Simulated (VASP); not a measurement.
# Si4S in VASP: further runs

Runs on Si4S. Level: PBE. Tasks: single point.

Program: VASP 6.6.1. These are calculated values, not measurements. Logs are shortened: lines on timing, memory, paths and dates and some standing lists are left out, and cuts for length are marked.

## (1) The cell of the first run

Symmetry: Cmcm, No. 63, orthorhombic system. The conventional cell has a = 6.054 Å, b = 9.393 Å, c = 5.974 Å, α = 90.00°, β = 90.00°, γ = 90.00°. Si (site symmetry 2) has 8 Si at 2.44 to 3.04 Å and 4 S at 3.15 to 3.19 Å within 3.2 Å. Within 3.0 Å of Si (site symmetry m2m) lie 5 Si at 2.30 to 2.44 Å. Within 3.0 Å of Si (site symmetry m2m) lie 5 Si at 2.30 to 2.44 Å. S (site symmetry m2m) has 18 Si at 3.15 to 3.56 Å and 4 S at 4.25 Å within 4.3 Å.

The cell was generated, and may not be a known phase.

## (2) Single point, PBE

The input, INCAR:

```
SYSTEM = Si4S
ALGO = Normal
EDIFF = 1E-6
ENCUT = 500
GGA = PE
GGA_COMPAT = .False.
ISIF = 2
ISMEAR = 0
LASPH = .True.
LCHARG = .False.
LREAL = .False.
LWAVE = .False.
NBANDS = 33
NELM = 120
PREC = Accurate
SIGMA = 0.2
```

The input, KPOINTS:

```
k-points
0
Gamma
  3 3 3
  0 0 0
```

The input, POSCAR:

```
Si4S
1.0
    3.0272290533     -4.6966626543      0.0000000000
    3.0272290533      4.6966626543      0.0000000000
    0.0000000000      0.0000000000      5.9743156834
Si S
8 2
Direct
    0.2490721834      0.2490721834      0.5000000000
    0.7509278166      0.7509278166      0.5000000000
    0.8717253863      0.1282746137      0.7500000000
    0.6270216312      0.3729783688      0.7500000000
    0.2490721834      0.2490721834      0.0000000000
    0.7509278166      0.7509278166      0.0000000000
    0.3729783688      0.6270216312      0.2500000000
    0.1282746137      0.8717253863      0.2500000000
    0.2476402477      0.7523597523      0.7500000000
    0.7523597523      0.2476402477      0.2500000000
```

Potentials or basis: VASP PAW PBE potentials, release 64 (Si, S).

Command:

```console
> cat potpaw_PBE.64/Si/POTCAR potpaw_PBE.64/S/POTCAR > POTCAR
> mpirun -np 1 vasp_std > vasp.out
```

OUTCAR:

```text
SYSTEM = Si4S
   EDIFF = 1E-6
   ENCUT = 500
   GGA = PE
   ISIF = 2
   ISMEAR = 0
   LASPH = .True.
   LREAL = .False.
   NELM = 120
   PREC = Accurate

 ion  position               nearest neighbor table
   1  0.249  0.249  0.500-   3 2.44   8 2.44   7 2.44   4 2.44   5 2.99   5 2.99   2 3.02   2 3.04

   2  0.751  0.751  0.500-   3 2.44   8 2.44   7 2.44   4 2.44   6 2.99   6 2.99   1 3.02   1 3.04

   3  0.872  0.128  0.750-   4 2.30   2 2.44   1 2.44   5 2.44   6 2.44
   4  0.627  0.373  0.750-   3 2.30   2 2.44   1 2.44   5 2.44   6 2.44
   5  0.249  0.249  0.000-   3 2.44   8 2.44   7 2.44   4 2.44   1 2.99   1 2.99   6 3.02   6 3.04

   6  0.751  0.751  0.000-   3 2.44   8 2.44   7 2.44   4 2.44   2 2.99   2 2.99   5 3.02   5 3.04

   7  0.373  0.627  0.250-   8 2.30   2 2.44   5 2.44   6 2.44   1 2.44
   8  0.128  0.872  0.250-   7 2.30   2 2.44   5 2.44   6 2.44   1 2.44
   9  0.248  0.752  0.750-
  10  0.752  0.248  0.250-

  LATTYP: Found a base centered orthorhombic cell.
 ALAT       =     6.0544581066
 B/A-ratio  =     1.5514725089
 C/A-ratio  =     0.9867630725

  Lattice vectors:

 A1 = (   3.0272290533,  -4.6966626543,   0.0000000000)
 A2 = (   3.0272290533,   4.6966626543,   0.0000000000)
 A3 = (   0.0000000000,   0.0000000000,   5.9743156834)

Analysis of symmetry for initial positions (statically):
=====================================================================
 Subroutine PRICEL returns:
 Original cell was already a primitive cell.

 Routine SETGRP: Setting up the symmetry group for a
 base centered orthorhombic supercell.

 Subroutine GETGRP returns: Found  8 space group operations
 (whereof  4 operations were pure point group operations)
 out of a pool of  8 trial point group operations.

The static configuration has the point symmetry C_2h.
 The point group associated with its full space group is D_2h.

Analysis of symmetry for dynamics (positions and initial velocities):
=====================================================================
 Subroutine PRICEL returns:
 Original cell was already a primitive cell.

 Routine SETGRP: Setting up the symmetry group for a
 base centered orthorhombic supercell.

 Subroutine GETGRP returns: Found  8 space group operations
 (whereof  4 operations were pure point group operations)
 out of a pool of  8 trial point group operations.

The dynamic configuration has the point symmetry C_2h.
 The point group associated with its full space group is D_2h.

 Subroutine INISYM returns: Found  8 space group operations
 (whereof  4 operations are pure point group operations),
 and found     1 'primitive' translations

----------------------------------------------------------------------------------------

                                     Primitive cell

  volume of cell :     169.8841

  direct lattice vectors                    reciprocal lattice vectors
     3.027229053 -4.696662654  0.000000000     0.165167548 -0.106458572  0.000000000
     3.027229053  4.696662654  0.000000000     0.165167548  0.106458572  0.000000000
     0.000000000  0.000000000  5.974315683     0.000000000  0.000000000  0.167383187

  length of vectors
     5.587732620  5.587732620  5.974315683     0.196503808  0.196503808  0.167383187

  position of ions in fractional coordinates (direct lattice)
     0.249072183  0.249072183  0.500000000
     0.750927817  0.750927817  0.500000000
     0.871725386  0.128274614  0.750000000
     0.627021631  0.372978369  0.750000000
     0.249072183  0.249072183  0.000000000
     0.750927817  0.750927817  0.000000000
     0.372978369  0.627021631  0.250000000
     0.128274614  0.871725386  0.250000000
     0.247640248  0.752359752  0.750000000
     0.752359752  0.247640248  0.250000000

  ion indices of the primitive-cell ions
   primitive index   ion index
                 1           1
                 2           2
                 3           3
                 4           4
                 5           5
                 6           6
                 7           7
                 8           8
                 9           9
                10          10

----------------------------------------------------------------------------------------

 KPOINTS: k-points

Automatic generation of k-mesh.
 Grid dimensions read from file:
 generate k-points for:    3    3    3

 Generating k-lattice:

  Cartesian coordinates                     Fractional coordinates (reciprocal lattice)
     0.055055849 -0.035486191  0.000000000     0.333333333  0.000000000  0.000000000
     0.055055849  0.035486191  0.000000000     0.000000000  0.333333333  0.000000000
     0.000000000  0.000000000  0.055794396     0.000000000  0.000000000  0.333333333

  Length of vectors
     0.065501269  0.065501269  0.055794396

  Shift w.r.t. Gamma in fractional coordinates (k-lattice)
     0.000000000  0.000000000  0.000000000

 Subroutine IBZKPT returns following result:
 ===========================================

 Found      8 irreducible k-points:

 Following reciprocal coordinates:
            Coordinates               Weight
  0.000000  0.000000  0.000000      1.000000
  0.333333  0.000000  0.000000      4.000000
  0.333333  0.333333  0.000000      2.000000
 -0.333333  0.333333  0.000000      2.000000
  0.000000  0.000000  0.333333      2.000000
  0.333333  0.000000  0.333333      8.000000
  0.333333  0.333333  0.333333      4.000000
 -0.333333  0.333333  0.333333      4.000000
   k-points           NKPTS =      8   k-points in BZ     NKDIM =      8   number of bands    NBANDS=     33
   number of dos      NEDOS =    301   number of ions     NIONS =     10
   total plane-waves  NPLWV =  84672
   dimension x,y,z NGX =    42 NGY =   42 NGZ =   48
   dimension x,y,z NGXF=    84 NGYF=   84 NGZF=   96
   ions per type =               8   2
   NGX,Y,Z   is equivalent  to a cutoff of  12.50, 12.50, 13.36 a.u.
   NGXF,Y,Z  is equivalent  to a cutoff of  24.99, 24.99, 26.71 a.u.
 SYSTEM =  Si4S
   PREC   = accura    normal or accurate (medium, high low for compatibility)
   ISTART =      0    job   : 0-new  1-cont  2-samecut
   ICHARG =      2    charge: 1-file 2-atom 10-const
   ISPIN  =      1    spin polarized calculation?
   LNONCOLLINEAR =      F non collinear calculations
   LSORBIT =      F    spin-orbit coupling
   LASPH  =      T    aspherical Exc in radial PAW
   ENCUT  =  500.0 eV  36.75 Ry    6.06 a.u.  10.19 10.19 10.89*2*pi/ulx,y,z
   NELM   =    120;   NELMIN=  2; NELMDL= -5     # of ELM steps
   EDIFF  = 0.1E-05   stopping-criterion for ELM
   LREAL  =      F    real-space projection
   EDIFFG = 0.1E-04   stopping-criterion for IOM
   NSW    =      0    number of steps for IOM
   IBRION =     -1    ionic relax: 0-MD 1-quasi-New 2-CG
   NFREE  =      0    steps in history (QN), initial steepest desc. (CG)
   ISIF   =      2    stress and relaxation
   ISYM   =      2    0-nonsym 1-usesym 2-fastsym
   POTIM  = 0.5000    time-step for ionic-motion
   TEBEG  =    0.0;   TEEND  =   0.0 temperature during run
   PSTRESS=    0.0 pullay stress
   NELECT =      44.0000    total number of electrons
   NUPDOWN=      -1.0000    fix difference up-down
   EMIN   =  10.00;   EMAX   =-10.00  energy-range for DOS
   EFERMI =   0.00;   METHOD = LEGACY
   ISMEAR =     0;   SIGMA  =   0.20  broadening in eV -4-tet -1-fermi 0-gaus
   EFERMI_NEDOS =   21; number of points for ismear=-14 and -15
   IALGO  =     38    algorithm
   IMIX   =      4    mixing-type and parameters
     AMIX     =   0.40;   BMIX     =  1.00
     AMIX_MAG =   1.60;   BMIX_MAG =  1.00
  volume/ion in A,a.u.               =      16.99       114.64
  Fermi-wavevector in a.u.,A,eV,Ry     =   1.043538  1.972000 14.816347  1.088971
  Thomas-Fermi vector in A             =   2.178251
   LORBIT       =      0    0 simple, 1 ext, 2 COOP (PROOUT), +10 PAW based schemes
   GGA     = PE    functional components
   LHFCALC =     F    Hartree Fock is set to
   AEXX    =    0.0000 exact exchange contribution
   IVDW    =     0    specifies the selected vdW correction
   LEPSILON=     F    determine dielectric tensor
   LRPA    =     F    only Hartree local field effects (RPA)
 non-spin polarized calculation
 Gauss-broadening in eV      SIGMA  =   0.20
  energy-cutoff  :      500.00
  volume of cell :      169.88
 maximum number of plane-waves:      4335
 NGX is ok and might be reduce to    42

 number of electron      44.0000002 magnetization

 Free energy of the ion-electron system (eV)
  ---------------------------------------------------
  ext. energy  EPLUGINS =         0.00000000
  ---------------------------------------------------
  free energy    TOTEN  =       -48.39752346 eV

  energy without entropy =      -48.36453314  energy(sigma->0) =      -48.38102830

 E-fermi :   7.3270     XC(G=0): -10.4207

 val. band max:        7.2953062499   @ k =  -0.3333   0.3333   0.3333
 cond. band min:       7.3848287173   @ k =   0.0000   0.0000   0.0000
 fundamental gap:      0.0895224674
 Fermi energy:         7.3270126973

 k-point     1 :       0.0000    0.0000    0.0000
  band No.  band energies     occupation
      1      -6.3691      2.00000
      2      -4.5082      2.00000
      3      -2.8629      2.00000
      4      -2.0799      2.00000
      5      -1.4965      2.00000
      6      -1.0832      2.00000
[... 25 lines left out ...]
     32      12.2337      0.00000
     33      13.0297      0.00000

 k-point     2 :       0.3333    0.0000    0.0000
  band No.  band energies     occupation
      1      -5.8577      2.00000
      2      -4.7466      2.00000
      3      -3.1726      2.00000
      4      -3.1175      2.00000
      5      -1.7507      2.00000
      6      -0.9633      2.00000
[... 25 lines left out ...]
     32      11.9709      0.00000
     33      12.0030      0.00000
[... 178 lines left out ...]
     32      10.8008      0.00000
     33      10.8011      0.00000

 k-point     8 :      -0.3333    0.3333    0.3333
  band No.  band energies     occupation
      1      -5.4199      2.00000
      2      -4.7319      2.00000
      3      -3.7988      2.00000
      4      -3.1259      2.00000
      5      -1.7569      2.00000
      6      -1.4871      2.00000
[... 25 lines left out ...]
     32      11.6040      0.00000
     33      11.8189      0.00000

------------------------ aborting loop because EDIFF is reached ----------------------------------------

  FORCE on cell =-STRESS in cart. coord.  units (eV):
  Direction    XX          YY          ZZ          XY          YZ          ZX
  --------------------------------------------------------------------------------------
  -------------------------------------------------------------------------------------
  Total       -0.2428935     -0.1390784     -0.1034949      0.0000000      0.0000000      0.0000000
  in kB       -2.2907287     -1.3116482     -0.9760603      0.0000000      0.0000000      0.0000000
  external PRESSURE =      -1.5261457 kB  Pullay stress =       0.0000000 kB

 VOLUME and BASIS-vectors are now :
 -----------------------------------------------------------------------------
  energy-cutoff  :      500.00
  volume of cell :      169.88
      direct lattice vectors                 reciprocal lattice vectors
     3.027229053 -4.696662654  0.000000000     0.165167548 -0.106458572  0.000000000
     3.027229053  4.696662654  0.000000000     0.165167548  0.106458572  0.000000000
     0.000000000  0.000000000  5.974315683     0.000000000  0.000000000  0.167383187

 POSITION                                       TOTAL-FORCE (eV/Angst)
 -----------------------------------------------------------------------------------
      1.50800      0.00000      2.98716         0.000946      0.000000     -0.000000
      4.54646      0.00000      2.98716        -0.000946      0.000000     -0.000000
      3.02723     -3.49174      4.48074         0.000000      0.001996     -0.000000
      3.02723     -1.19316      4.48074         0.000000     -0.004782     -0.000000
      1.50800      0.00000      0.00000         0.000946      0.000000     -0.000000
      4.54646      0.00000      0.00000        -0.000946      0.000000     -0.000000
      3.02723      1.19316      1.49358         0.000000      0.004782     -0.000000
      3.02723      3.49174      1.49358         0.000000     -0.001996     -0.000000
      3.02723      2.37050      4.48074         0.000000     -0.004960     -0.000000
      3.02723     -2.37050      1.49358         0.000000      0.004960      0.000000
 -----------------------------------------------------------------------------------
    total drift:                                0.000000      0.000000     -0.000000

  FREE ENERGIE OF THE ION-ELECTRON SYSTEM (eV)
  ---------------------------------------------------
  free  energy   TOTEN  =       -48.3975234622 eV

  energy  without entropy=      -48.3645331434  energy(sigma->0) =      -48.38102830
```

It took 62 s on 1 thread of Intel Xeon 8481C, shared host; peak memory 0.27 GiB.

Results:

```yaml
Free_energy: -48.3975 eV
Pressure: -0.2 GPa
Largest_force: 0.005 eV/Å
Band_gap_on_the_k_mesh: zero (bands 22 and 23 overlap by 1.17 eV)
```

Forces on the atoms (eV/Å):
```
Si   0.001  0.000  0.000
Si  -0.001  0.000  0.000
Si   0.000  0.002  0.000
Si   0.000 -0.005  0.000
Si   0.001  0.000  0.000
Si  -0.001  0.000  0.000
Si   0.000  0.005  0.000
Si   0.000 -0.002  0.000
S    0.000 -0.005  0.000
S    0.000  0.005  0.000
```

Levels at points of the mesh, in eV from the Fermi level:
| k point | band 19 | band 20 | band 21 | band 22 | band 23 | band 24 | band 25 | band 26 |
| --- | --- | --- | --- | --- | --- | --- | --- | --- |
| (0.00, 0.00, 0.00) | -2.29 | -2.02 | -0.15 | 0.06 | 0.35 | 1.10 | 2.93 | 3.76 |

Caveat: the k points lie up to 0.41 Å⁻¹ apart, too coarse for converged energies and pressures of a metal.

## (3) Single point, PBE

The input, INCAR:

```
ALGO = Normal
EDIFF = 1E-6
ENCUT = 500
GGA = PE
GGA_COMPAT = F
ISIF = 2
ISMEAR = 0
LASPH = T
LCHARG = T
LELF = T
LREAL = F
LVHAR = T
LWAVE = F
NBANDS = 19
NELM = 120
PREC = Accurate
SIGMA = 0.2
```

The input, KPOINTS:

```
k-points
0
Gamma
  5 5 5
```

The input, POSCAR:

```
Si4S
1.0
   -3.3279199428      3.3279199428      1.7615389843
    3.3279199428     -3.3279199428      1.7615389843
    3.3279199428      3.3279199428     -1.7615389843
Si S
4 1
Direct
    0.5004523585      0.2068351001      0.7072874585
    0.2068351001      0.4995476415      0.7063827416
    0.4995476415      0.7931648999      0.2927125415
    0.7931648999      0.5004523585      0.2936172584
    0.0000000000      0.0000000000      0.0000000000
```

Potentials or basis: VASP PAW PBE potentials, release 64 (Si, S).

Command:

```console
> cat potpaw_PBE.64/Si/POTCAR potpaw_PBE.64/S/POTCAR > POTCAR
> mpirun -np 1 vasp_std > vasp.out
```

It took 23 s on 1 thread of Intel Xeon 8481C, shared host; peak memory 0.23 GiB.

Results (log left out):

- Free energy: -23.5449 eV
- Pressure: -0.2 GPa
- Largest force: 0.030 eV/Å
- Band gap on the k mesh: zero (bands 11 and 12 overlap by 1.76 eV)

Forces in eV/Å, atoms in the order of the input:
```
Si   0.029 -0.004  0.000
Si   0.004  0.029  0.000
Si  -0.029  0.004  0.000
Si  -0.004 -0.029  0.000
S    0.000  0.000  0.000
```

Stress tensor (GPa, compression positive):
```
-0.26  0.00  0.00
 0.00 -0.26  0.00
 0.00  0.00 -0.02
```

Levels at points of the mesh, in eV from the Fermi level:
```csv
k point,band 8,band 9,band 10,band 11,band 12,band 13,band 14,band 15
"(0.00, 0.00, 0.00)",-2.72,-2.72,-1.08,-0.90,0.82,0.82,1.01,1.01
```

Caveat: the k points lie up to 0.40 Å⁻¹ apart, too coarse for converged energies and pressures of a metal.

The gap in the log of VASP goes by the Fermi energy; the results here count the filled bands.